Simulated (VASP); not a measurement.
# H13O6F in VASP: further runs, part 2 of 2

VASP 6.6.1. Earlier steps stand in the parts before.

### Step 3. Single point, r2SCAN+D3(BJ)

File POSCAR:

```
H13O6F
1.0
    5.9814240000      0.0000000000      0.0000000000
    0.0000000000      5.9814240000      0.0000000000
    0.0000000000      0.0000000000      5.9814240000
O H F
6 13 1
Direct
    0.2401100474      0.0123549175      0.5977506360
    0.5369958726      0.6921595928      0.6984122844
   -0.0390375268      0.6716962382      0.9786131196
    0.4698546701      0.3676382079      0.0014377847
    0.2761716942      0.9212354784      0.1561835443
    0.8372922568      1.1360505458      1.1322220261
    0.3375951947      0.1391140304      0.6233298292
    0.2306808546      0.0061523811      0.4343948866
    0.4341608286      0.8052764693      0.6302679763
    0.5948249113      0.5954100562      0.5799622297
   -0.1735372714      0.6758758449      0.8754771439
   -0.0341223093      0.5191907479      1.0317275619
    0.4575164710      0.4495584998      0.1411703969
    0.4818585006      0.4885793082     -0.1133174976
    0.2908839099      1.0486967652      0.0631120616
    0.1565847865      0.8304209834      0.0928374247
    0.7099647174      1.1699053603      1.0318947461
    0.8500149797      0.9720427778      1.1406815501
    0.7399742937      0.2404611343      0.3336830828
    0.6538911136      0.3341344804      0.4310010459
```

File INCAR.step1:

```
SYSTEM = H13O6F
ALGO     = Normal         ! electronic algorithm
EDIFF    = 1E-4           ! SCF threshold, eV
ENCUT    = 520            ! plane-wave cutoff, eV
GGA      = PE             ! functional
ISMEAR   = -1             ! smearing method
LASPH    = .TRUE.         ! aspherical terms in the spheres
LCHARG   = .FALSE.        ! write CHGCAR
LREAL    = Auto         
LWAVE    = .TRUE.         ! write WAVECAR
NBANDS   = 44             ! bands
NELM     = 100            ! most SCF steps
PREC     = Accurate       ! precision mode
SIGMA    = 0.05           ! smearing width, eV
```

File INCAR.step2:

```
SYSTEM = H13O6F
ALGO     = Normal         ! electronic algorithm
EDIFF    = 1E-7           ! SCF threshold, eV
ENCUT    = 520            ! plane-wave cutoff, eV
ISIF     = 2              ! what is computed and relaxed
ISMEAR   = -1             ! smearing method
ISTART   = 1            
IVDW     = 12             ! dispersion correction
LASPH    = .TRUE.         ! aspherical terms in the spheres
LCHARG   = .TRUE.         ! write CHGCAR
LELF     = .TRUE.         ! ELF
LMIXTAU  = .TRUE.       
LREAL    = Auto         
LVHAR    = .TRUE.       
LWAVE    = .FALSE.        ! write WAVECAR
METAGGA  = R2SCAN         ! meta-GGA
NBANDS   = 44             ! bands
NELM     = 100            ! most SCF steps
PREC     = Accurate       ! precision mode
SIGMA    = 0.05           ! smearing width, eV
VDW_A1   = 0.49484001   
VDW_A2   = 5.73083694   
VDW_S6   = 1.0          
VDW_S8   = 0.78981345
```

File KPOINTS:

```
k-points
0
G
  1 1 1
  0 0 0
```

Potentials or basis: VASP PAW PBE potentials, release 64 (O, H, F).

On the command line:

```sh
cat potpaw_PBE.64/O/POTCAR potpaw_PBE.64/H/POTCAR potpaw_PBE.64/F/POTCAR > POTCAR
cp INCAR.step1 INCAR
mpirun -np 1 vasp_gam > vasp.out
cp INCAR.step2 INCAR
mpirun -np 1 vasp_gam > vasp.out
```

OUTCAR:

```text
SYSTEM = H13O6F
   EDIFF = 1E-7
   ENCUT = 520
   ISIF = 2
   ISMEAR = -1
   ISTART = 1
   IVDW = 12
   LASPH = .TRUE.
   LREAL = Auto
   METAGGA = R2SCAN
   NELM = 100
   PREC = Accurate
 IVDW          = 12

 ion  position               nearest neighbor table
   1  0.240  0.012  0.598-   7 0.97   8 0.98
   2  0.537  0.692  0.698-  10 0.98   9 1.00
   3  0.961  0.672  0.979-  12 0.97  11 1.01
   4  0.470  0.368  0.001-  13 0.97  14 1.00
   5  0.276  0.921  0.156-  15 0.95  16 0.97
   6  0.837  0.136  0.132-  18 0.99  17 0.99
   7  0.338  0.139  0.623-   1 0.97
   8  0.231  0.006  0.434-   1 0.98
   9  0.434  0.805  0.630-   2 1.00
  10  0.595  0.595  0.580-   2 0.98
  11  0.826  0.676  0.875-   3 1.01
  12  0.966  0.519  0.032-   3 0.97
  13  0.458  0.450  0.141-   4 0.97
  14  0.482  0.489  0.887-   4 1.00
  15  0.291  0.049  0.063-   5 0.95
  16  0.157  0.830  0.093-   5 0.97
  17  0.710  0.170  0.032-   6 0.99
  18  0.850  0.972  0.141-   6 0.99
  19  0.740  0.240  0.334-  20 0.96
  20  0.654  0.334  0.431-  19 0.96
[... 200 lines left out ...]
 fundamental gap:      5.4364052338
 Fermi energy:        -3.0768580365

 k-point     1 :       0.0000    0.0000    0.0000
  band No.  band energies     occupation
      1     -28.2861      2.00000
      2     -24.3910      2.00000
      3     -24.0673      2.00000
      4     -23.8465      2.00000
      5     -23.6067      2.00000
      6     -23.3987      2.00000
[... 32 lines left out ...]
     39       7.8574      0.00000
     40       8.1139      0.00000
 [bands above 40 left out]

------------------------ aborting loop because EDIFF is reached ----------------------------------------

 Edisp (eV)   -0.30414

 E8    (eV) :    -0.0433

  FORCE on cell =-STRESS in cart. coord.  units (eV):
  Direction    XX          YY          ZZ          XY          YZ          ZX
  --------------------------------------------------------------------------------------
  -------------------------------------------------------------------------------------
  Total      -1.72247    -1.65860     0.48865     0.06173     0.46013    -1.18720
  in kB     -12.89580   -12.41763     3.65845     0.46217     3.44494    -8.88831
  external pressure =       -7.22 kB  Pullay stress =        0.00 kB

 VOLUME and BASIS-vectors are now :
 -----------------------------------------------------------------------------
  energy-cutoff  :      520.00
  volume of cell :      214.00
      direct lattice vectors                 reciprocal lattice vectors
     5.981424000  0.000000000  0.000000000     0.167184269  0.000000000  0.000000000
     0.000000000  5.981424000  0.000000000     0.000000000  0.167184269  0.000000000
     0.000000000  0.000000000  5.981424000     0.000000000  0.000000000  0.167184269

 POSITION                                       TOTAL-FORCE (eV/Angst)
 -----------------------------------------------------------------------------------
      1.43620      0.07390      3.57540         0.330222      0.321500     -0.093318
      3.21200      4.14010      4.17750         0.500813     -0.310652     -0.433637
      5.74792      4.01770      5.85350        -1.753095     -0.259444     -1.006435
      2.81040      2.19900      0.00860        -0.050989      0.431489     -0.293260
      1.65190      5.51030      0.93420         0.252007     -0.840600      0.977201
      5.00820      0.81378      0.79088        -0.450855     -0.687817     -0.131332
[... 12 lines left out ...]
      4.42610      1.43830      1.99590         0.723169     -0.709956     -1.077451
      3.91120      1.99860      2.57800        -0.812378      0.840758      1.275285
 -----------------------------------------------------------------------------------
    total drift:                                0.000744      0.001501     -0.002319

  FREE ENERGIE OF THE ION-ELECTRON SYSTEM (eV)
  ---------------------------------------------------
  free  energy   TOTEN  =      -104.5648492051 eV

  energy  without entropy=     -104.5648492051  energy(sigma->0) =     -104.56484921
```

Run time: 54 s. Hardware: 1 thread of Intel Xeon 8481C, shared host; peak memory 0.33 GiB.

What came out:

```
Free energy                : -104.5648 eV
Pressure                   : -0.7 GPa
Largest force              : 2.038 eV/Å
Dispersion energy per atom : -0.015 eV
```

Forces on the atoms (eV/Å):
```
O    0.330  0.322 -0.093
O    0.501 -0.311 -0.434
O   -1.753 -0.259 -1.006
O   -0.051  0.431 -0.293
O    0.252 -0.841  0.977
O   -0.451 -0.688 -0.131
H   -0.128  0.038  0.108
H   -0.009 -0.206 -0.176
H   -0.014 -0.202  0.511
H   -0.221  0.320  0.127
H    1.249  0.229  0.875
H    0.053 -0.085 -0.003
H    0.094 -0.295 -0.161
H   -0.273 -0.233  0.236
H    0.089  0.804 -0.615
H    0.140  0.062 -0.337
H    0.256  0.056  0.400
H    0.026  0.727 -0.184
H    0.723 -0.710 -1.077
F   -0.812  0.841  1.275
```

Stress tensor (GPa, compression positive):
```
-1.29  0.05 -0.89
 0.05 -1.24  0.34
-0.89  0.34  0.37
```

Caveat: the k points lie up to 1.05 Å⁻¹ apart, too coarse for converged energies, forces and pressures; the PAW data sets were made with another functional, which shifts forces and pressure a little.

### Step 4. Single point, r2SCAN+D3(BJ)

File POSCAR:

```
H13O6F
1.0
    5.9814240000      0.0000000000      0.0000000000
    0.0000000000      5.9814240000      0.0000000000
    0.0000000000      0.0000000000      5.9814240000
O H F
6 13 1
Direct
    0.2503417246      0.0177716878      0.5902106254
    0.5464752206      0.6848369218      0.6882140440
   -0.0453069369      0.6668144576      0.9658736782
    0.4705066887      0.3565037356      0.0041294514
    0.2915024917      0.9360814415      0.1473729333
    0.8341993478      1.1491912294      1.1378728544
    0.3563031144      0.1405518151      0.6028664746
    0.2453261966     -0.0188249487      0.4313019776
    0.4181278572      0.7866019864      0.6714956171
    0.5806978405      0.6082330896      0.5486486161
   -0.1884668266      0.6726659070      0.8831174650
   -0.0424982412      0.5251759447      1.0524751297
    0.4915719066      0.4329069466      0.1410366495
    0.4547077753      0.4711921442     -0.1135515556
    0.3429116545      1.0695446435      0.0679604054
    0.1862934311      0.8540274022      0.0545187902
    0.7100315911      1.1997310339      1.0396019409
    0.8581066983      0.9862032854      1.1061747169
    0.7424486209      0.2095821998      0.3416410540
    0.6403826246      0.3104110326      0.4380729405
```

File INCAR.step1:

```
SYSTEM = H13O6F
PREC = Accurate
ENCUT = 520
ISMEAR = -1
SIGMA = 0.05
LREAL = Auto
LASPH = .TRUE.
NELM = 100
NBANDS = 44
GGA = PE
ALGO = Normal
EDIFF = 1E-4
LWAVE = .TRUE.
LCHARG = .FALSE.
```

File INCAR.step2:

```
SYSTEM = H13O6F
PREC = Accurate
ENCUT = 520
EDIFF = 1E-6
ISMEAR = -1
SIGMA = 0.05
LREAL = Auto
LASPH = .TRUE.
NELM = 100
ALGO = Normal
ISIF = 2
LWAVE = .FALSE.
LCHARG = .FALSE.
METAGGA = R2SCAN
LMIXTAU = .TRUE.
IVDW = 12
VDW_S6 = 1.0
VDW_S8 = 0.78981345
VDW_A1 = 0.49484001
VDW_A2 = 5.73083694
NBANDS = 44
ISTART = 1
```

File KPOINTS:

```
Automatic mesh
0
G
  1 1 1
  0 0 0
```

On the command line:

```sh
cat potpaw_PBE.64/O/POTCAR potpaw_PBE.64/H/POTCAR potpaw_PBE.64/F/POTCAR > POTCAR
cp INCAR.step1 INCAR
mpirun -np 1 vasp_gam > vasp.out
cp INCAR.step2 INCAR
mpirun -np 1 vasp_gam > vasp.out
```

It took 1.8 min on 1 thread of Intel Xeon 8481C, shared host; peak memory 0.33 GiB.

It converged, with:

```yaml
Free_energy: -104.5989 eV
Pressure: -1.5 GPa
Largest_force: 1.608 eV/Å
Dispersion_energy_per_atom: -0.015 eV
```

Forces in eV/Å, atoms in the order of the input:
```
O    0.114  0.149  0.479
O    0.194 -0.481  0.469
O   -0.545 -0.666  0.505
O   -0.275 -0.443 -1.223
O    0.386 -0.220 -0.050
O    0.015 -1.548 -0.435
H   -0.193 -0.269 -0.243
H    0.097  0.226 -0.203
H    0.114  0.317 -0.478
H   -0.236  0.158  0.327
H    0.553 -0.176  0.100
H   -0.142  0.984 -0.799
H   -0.002  0.526  1.032
H    0.301 -0.041  0.021
H   -0.417 -0.303  0.115
H    0.068  0.179 -0.115
H    0.198 -0.056  0.202
H    0.001  1.309  0.283
H   -0.367  0.548 -0.222
F    0.137 -0.193  0.235
```

Stress tensor (GPa, compression positive):
```
-1.40 -0.04 -0.26
-0.04 -3.32  0.78
-0.26  0.78  0.20
```

Levels at points of the mesh, in eV from the Fermi level:
```
           k point  band 26  band 27  band 28  band 29  band 30  band 31
(0.00, 0.00, 0.00)    -2.03    -1.52    -1.28     4.02     7.67     7.98
```

Caveat: the k points lie up to 1.05 Å⁻¹ apart, too coarse for converged energies, forces and pressures; the PAW data sets were made with another functional, which shifts forces and pressure a little.

### Step 5. Single point, r2SCAN+D3(BJ)

File POSCAR:

```
H13O6F
1.0
    5.9814240000      0.0000000000      0.0000000000
    0.0000000000      5.9814240000      0.0000000000
    0.0000000000      0.0000000000      5.9814240000
O H F
6 13 1
Direct
    0.2685815284      0.0223525368      0.5814000144
    0.5378652308      0.6861743959      0.6850208245
   -0.0738620101      0.6644738778      0.9654557176
    0.4737835004      0.3313425031      0.0027585404
    0.2994771814      0.9374356341      0.1400168254
    0.8392148759      1.1485392107      1.1418351215
    0.3234514056      0.1728183790      0.6065779654
    0.2596037332      0.0087437373      0.4132627949
    0.4327063255      0.8053600614      0.6410346433
    0.5634945792      0.5918155944      0.5535471152
   -0.1774326649      0.6805570045      0.8359380642
   -0.0411774855      0.5013354679      0.9734471256
    0.4423695762      0.3564034250      0.1554980887
    0.4659592766      0.4747197323     -0.0663554364
    0.2761716942      1.0581593948      0.0339049698
    0.1959734003      0.8245528155      0.0834416687
    0.7115028127      1.1484221817      1.0444670032
    0.8758951046      0.9884268362      1.1512977512
    0.7298429270      0.2253811133      0.3484621722
    0.6462507925      0.3289852049      0.4516650216
```

File INCAR.step1:

```
SYSTEM = H13O6F
  PREC = Accurate
  ENCUT = 520
  ISMEAR = -1
  SIGMA = 0.05
  LREAL = Auto
  LASPH = .True.
  NELM = 100
  NBANDS = 44
  GGA = PE
  ALGO = Normal
  EDIFF = 1E-4
  LWAVE = .True.
  LCHARG = .False.
```

File INCAR.step2:

```
SYSTEM = H13O6F
  PREC = Accurate
  ENCUT = 520
  EDIFF = 1E-6
  ISMEAR = -1
  SIGMA = 0.05
  LREAL = Auto
  LASPH = .True.
  NELM = 100
  ALGO = Normal
  ISIF = 2
  LWAVE = .False.
  LCHARG = .False.
  METAGGA = R2SCAN
  LMIXTAU = .True.
  IVDW = 12
  VDW_S6 = 1.0
  VDW_S8 = 0.78981345
  VDW_A1 = 0.49484001
  VDW_A2 = 5.73083694
  NBANDS = 44
  ISTART = 1
```

File KPOINTS:

```
regular mesh
0
Gamma
  1 1 1
  0 0 0
```

Potentials or basis: VASP PAW PBE potentials, release 64 (O, H, F).

On the command line:

```sh
cat potpaw_PBE.64/O/POTCAR potpaw_PBE.64/H/POTCAR potpaw_PBE.64/F/POTCAR > POTCAR
cp INCAR.step1 INCAR
mpirun -np 1 vasp_gam > vasp.out
cp INCAR.step2 INCAR
mpirun -np 1 vasp_gam > vasp.out
```

OUTCAR:

```text
SYSTEM = H13O6F
   PREC = Accurate
   ENCUT = 520
   EDIFF = 1E-6
   ISMEAR = -1
   LREAL = Auto
   LASPH = .True.
   NELM = 100
   ISIF = 2
   METAGGA = R2SCAN
   IVDW = 12
   ISTART = 1
 IVDW          = 12

 ion  position               nearest neighbor table
   1  0.269  0.022  0.581-   7 0.97   8 1.01
   2  0.538  0.686  0.685-  10 0.98   9 0.99
   3  0.926  0.664  0.965-  12 1.00  11 1.00
   4  0.474  0.331  0.003-  13 0.94  14 0.95
   5  0.299  0.937  0.140-  15 0.97  16 0.98
   6  0.839  0.149  0.142-  17 0.96  18 0.98
   7  0.323  0.173  0.607-   1 0.97
   8  0.260  0.009  0.413-   1 1.01
   9  0.433  0.805  0.641-   2 0.99
  10  0.563  0.592  0.554-   2 0.98
  11  0.823  0.681  0.836-   3 1.00
  12  0.959  0.501  0.973-   3 1.00
  13  0.442  0.356  0.155-   4 0.94
  14  0.466  0.475  0.934-   4 0.95
  15  0.276  0.058  0.034-   5 0.97
  16  0.196  0.825  0.083-   5 0.98
  17  0.712  0.148  0.044-   6 0.96
  18  0.876  0.988  0.151-   6 0.98
  19  0.730  0.225  0.348-  20 1.01
  20  0.646  0.329  0.452-  19 1.01
[... 200 lines left out ...]
 fundamental gap:      5.3671283250
 Fermi energy:        -3.1186998708

 k-point     1 :       0.0000    0.0000    0.0000
  band No.  band energies     occupation
      1     -27.8605      2.00000
      2     -24.8080      2.00000
      3     -24.3298      2.00000
      4     -23.9276      2.00000
      5     -23.4246      2.00000
      6     -23.3420      2.00000
[... 32 lines left out ...]
     39       7.8895      0.00000
     40       8.2993      0.00000
 [bands above 40 left out]

------------------------ aborting loop because EDIFF is reached ----------------------------------------

 Edisp (eV)   -0.30443

 E8    (eV) :    -0.0433

  FORCE on cell =-STRESS in cart. coord.  units (eV):
  Direction    XX          YY          ZZ          XY          YZ          ZX
  --------------------------------------------------------------------------------------
  -------------------------------------------------------------------------------------
  Total      -0.28706    -1.88169    -0.48051    -0.55816    -0.93990    -0.25680
  in kB      -2.14915   -14.08788    -3.59751    -4.17885    -7.03687    -1.92262
  external pressure =       -6.61 kB  Pullay stress =        0.00 kB

 VOLUME and BASIS-vectors are now :
 -----------------------------------------------------------------------------
  energy-cutoff  :      520.00
  volume of cell :      214.00
      direct lattice vectors                 reciprocal lattice vectors
     5.981424000  0.000000000  0.000000000     0.167184269  0.000000000  0.000000000
     0.000000000  5.981424000  0.000000000     0.000000000  0.167184269  0.000000000
     0.000000000  0.000000000  5.981424000     0.000000000  0.000000000  0.167184269

 POSITION                                       TOTAL-FORCE (eV/Angst)
 -----------------------------------------------------------------------------------
      1.60650      0.13370      3.47760        -0.362342      0.403323     -1.218076
      3.21720      4.10430      4.09740         0.200855     -0.568383     -0.239082
      5.53962      3.97450      5.77480         0.093655     -1.193442     -0.559262
      2.83390      1.98190      0.01650        -0.424599     -0.858842     -0.738717
      1.79130      5.60720      0.83750        -0.536821     -0.454156     -0.341689
      5.01970      0.88848      0.84838         0.632076     -1.445593      0.818426
[... 12 lines left out ...]
      4.36550      1.34810      2.08430         0.075265      0.641300     -0.203746
      3.86550      1.96780      2.70160         0.046206     -0.557711     -0.092759
 -----------------------------------------------------------------------------------
    total drift:                               -0.000193     -0.003973      0.001803

  FREE ENERGIE OF THE ION-ELECTRON SYSTEM (eV)
  ---------------------------------------------------
  free  energy   TOTEN  =      -104.4007265239 eV

  energy  without entropy=     -104.4007265238  energy(sigma->0) =     -104.40072652
```

OSZICAR.step1:

```text
N       E                     dE             d eps       ncg     rms          rms(c)
DAV:   1     0.457228540040E+03    0.45723E+03   -0.31427E+04    88   0.118E+03
DAV:   2    -0.598499894955E+02   -0.51708E+03   -0.49436E+03   112   0.301E+02
DAV:   3    -0.104677879822E+03   -0.44828E+02   -0.44631E+02   104   0.934E+01
DAV:   4    -0.105303555306E+03   -0.62568E+00   -0.62487E+00   112   0.124E+01
DAV:   5    -0.105312000788E+03   -0.84455E-02   -0.84428E-02   120   0.136E+00    0.191E+01
DAV:   6    -0.958737090140E+02    0.94383E+01   -0.28174E+01   112   0.253E+01    0.711E+00
DAV:   7    -0.957555392518E+02    0.11817E+00   -0.16130E+00   112   0.511E+00    0.459E+00
DAV:   8    -0.956553147539E+02    0.10022E+00   -0.37791E-01   120   0.339E+00    0.860E-01
DAV:   9    -0.956404247675E+02    0.14890E-01   -0.53302E-02   112   0.123E+00    0.308E-01
DAV:  10    -0.956439235094E+02   -0.34987E-02   -0.11327E-02    96   0.538E-01    0.153E-01
DAV:  11    -0.956446772735E+02   -0.75376E-03   -0.79722E-04    96   0.199E-01    0.476E-02
DAV:  12    -0.956445876441E+02    0.89629E-04   -0.26856E-04    96   0.909E-02
   1 F= -.95644588E+02 E0= -.95644588E+02  d E =-.246874E-10
```

Run time: 49 s. Hardware: 1 thread of Intel Xeon 8481C, shared host; peak memory 0.33 GiB.

Results:

```
Free energy                : -104.4007 eV
Pressure                   : -0.7 GPa
Largest force              : 1.777 eV/Å
Dispersion energy per atom : -0.015 eV
```

Forces on the atoms (eV/Å):
```
O   -0.362  0.403 -1.218
O    0.201 -0.568 -0.239
O    0.094 -1.193 -0.559
O   -0.425 -0.859 -0.739
O   -0.537 -0.454 -0.342
O    0.632 -1.446  0.818
H    0.131 -0.291  0.063
H    0.142  0.012  1.145
H    0.111  0.293  0.145
H   -0.010  0.308  0.567
H    0.301  0.011  0.728
H   -0.415  1.372  0.006
H   -0.062  0.193  1.243
H    0.209  1.055 -0.960
H    0.360  0.055  0.142
H    0.060 -0.074  0.040
H   -0.719  0.578 -0.561
H    0.168  0.521  0.017
H    0.075  0.641 -0.204
F    0.046 -0.558 -0.093
```

Stress tensor (GPa, compression positive):
```
-0.21 -0.42 -0.19
-0.42 -1.41 -0.70
-0.19 -0.70 -0.36
```

Caveat: the k points lie up to 1.05 Å⁻¹ apart, too coarse for converged energies, forces and pressures; the atoms stand as in a frame of molecular dynamics; the PAW data sets were made with another functional, which shifts forces and pressure a little.

### Step 6. Summary

```csv
cell,pressure (GPa),largest force (eV/Å)
"as given, atomic positions A",-1.1,2.63
"as given, atomic positions B",-0.7,2.04
"as given, atomic positions C",-1.5,1.61
"as given, atomic positions D",-0.7,1.78
```

Alike in all rows: task single point; level r2SCAN+D3(BJ); potentials or basis VASP PAW PBE potentials, release 64 (O, H, F); no spin polarisation; k mesh 1 × 1 × 1; cutoff (eV) 520; smearing fermi-dirac 0.05 eV.

Caveats: all runs use coarse meshes; the PAW data sets were made with another functional, which shifts forces and pressure a little; the atoms stand as in a frame of molecular dynamics (at least some runs).

Total energies depend on the potentials used, so only differences within one code and one set of settings carry meaning.
